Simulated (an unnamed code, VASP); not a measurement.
## Two plane-wave programs on Al9H

Contents of INCAR:

```
  PREC = Accurate
  ENCUT = 520
  EDIFF = 1E-6
  ISMEAR = 0
  SIGMA = 0.1
  LREAL = Auto
  LASPH = True
  NELM = 80
  ALGO = Normal
  ISIF = 2
  LWAVE = False
  LCHARG = True
  LDIPOL = True
  IDIPOL = 3
  DIPOL = 0.5 0.5 0.301
  GGA = PE
  LELF = True
  LVHAR = True
  LVACPOTAV = True
  NBANDS = 44
```

File KPOINTS:

```
Automatic mesh
0
Gamma
  5 3 1
```

POSCAR

```
Al9H
1.0
    5.7086446660      0.0000000000      0.0000000000
   -1.4271611665      9.7033329366      0.0000000000
    0.0000000000      0.0000000000     22.7902708839
Al H
18 2
Direct
    0.2662242802      0.0648971207      0.1755134908
    0.7662242802      0.0648971207      0.1755134908
    0.3354843969      0.3419375876      0.2192156219
    0.8354843969      0.3419375876      0.2192156219
    0.1493364202      0.5973456810      0.2279560482
    0.6493364202      0.5973456810      0.2279560482
    0.4631884436      0.8527537744      0.2366964744
    0.9631884436      0.8527537744      0.2366964744
    0.0319869115      0.1277383811      0.2808269846
    0.5319869115      0.1277383811      0.2808269846
    0.0997952748      0.4042696946      0.3301089530
    0.5997952748      0.4042696946      0.3301089530
    0.4144272444      0.6597110304      0.3369829646
    0.9144272444      0.6597110304      0.3369829646
    0.2263180843      0.9111292163      0.3449343063
    0.7263180843      0.9111292163      0.3449343063
    0.2962616061      0.1814597108      0.3857027821
    0.7962616061      0.1814597108      0.3857027821
    0.6062804321      0.3915457330      0.4756534461
    0.6062804321      0.4578200255      0.4756534461
```

Input for the unnamed code:

```yaml
crystal:
  lattice:
    - [5.708644666, 0.0, 0.0]
    - [-1.4271611665, 9.7033329366, 0.0]
    - [0.0, 0.0, 22.7902708839]
  atoms:
    - { symbol: Al, position: [0.2662242802, 0.0648971207, 0.1755134908] }
    - { symbol: Al, position: [0.7662242802, 0.0648971207, 0.1755134908] }
    - { symbol: Al, position: [0.3354843969, 0.3419375876, 0.2192156219] }
    - { symbol: Al, position: [0.8354843969, 0.3419375876, 0.2192156219] }
    - { symbol: Al, position: [0.1493364202, 0.597345681, 0.2279560482] }
    - { symbol: Al, position: [0.6493364202, 0.597345681, 0.2279560482] }
    - { symbol: Al, position: [0.4631884436, 0.8527537744, 0.2366964744] }
    - { symbol: Al, position: [0.9631884436, 0.8527537744, 0.2366964744] }
    - { symbol: Al, position: [0.0319869115, 0.1277383811, 0.2808269846] }
    - { symbol: Al, position: [0.5319869115, 0.1277383811, 0.2808269846] }
    - { symbol: Al, position: [0.0997952748, 0.4042696946, 0.330108953] }
    - { symbol: Al, position: [0.5997952748, 0.4042696946, 0.330108953] }
    - { symbol: Al, position: [0.4144272444, 0.6597110304, 0.3369829646] }
    - { symbol: Al, position: [0.9144272444, 0.6597110304, 0.3369829646] }
    - { symbol: Al, position: [0.2263180843, 0.9111292163, 0.3449343063] }
    - { symbol: Al, position: [0.7263180843, 0.9111292163, 0.3449343063] }
    - { symbol: Al, position: [0.2962616061, 0.1814597108, 0.3857027821] }
    - { symbol: Al, position: [0.7962616061, 0.1814597108, 0.3857027821] }
    - { symbol: H, position: [0.6062804321, 0.391545733, 0.4756534461] }
    - { symbol: H, position: [0.6062804321, 0.4578200255, 0.4756534461] }
basis:
  ecutwfc: 420
kpoints:
  mp_grid: { grid: [5, 3, 1] }
hamiltonian:
  xc: pbe
scf:
  occupations: { method: gaussian, width: 0.1 }
output:
  forces: true
  eigenvalues: true
efield:
  axis: 3
  dipole_correction: true
  ramp_width: 0.04
```

Alike in both runs: task single point; functional PBE; k mesh 5 × 3 × 1; occupations gaussian, width 0.1 eV; no spin polarisation.

```csv
,VASP,unnamed code
version,VASP 6.6.1,unnamed code
potentials or method,"VASP PAW PBE potentials, release 64 (Al, H)","scalar-relativistic, plane waves, PAW"
plane-wave cutoff (eV),520,420
valence electrons in the cell,56,56
```

|  | VASP | unnamed code | unnamed code less VASP |
| --- | --- | --- | --- |
| gap on the k mesh at the Fermi level (eV) | none | none | - |
| rms of the force components (eV/Å) | 0.903 | 0.897 | -0.0064 |
| work function, face that differs most (eV) | 4.15 | 4.15 | -0.002 |

Atom by atom the forces differ by 0.006 eV/Å (rms over components). A gap of «none» marks a metal or a gap that the smearing closes.

Run times:

- unnamed code: 13 s of wall time on 1 thread of an AMD EPYC 9R45 (Zen 5), started by `dft run input.yaml --threads 1 --pin off --max-ram 3072MiB --backend cpu --events-out ev --progress --plain --runs-dir out`.

Each time is that of a single run on a shared host, so it is rough. A run may also have computed things that aren't shown. The unnamed code was a development build. These times show the scale of the cost.
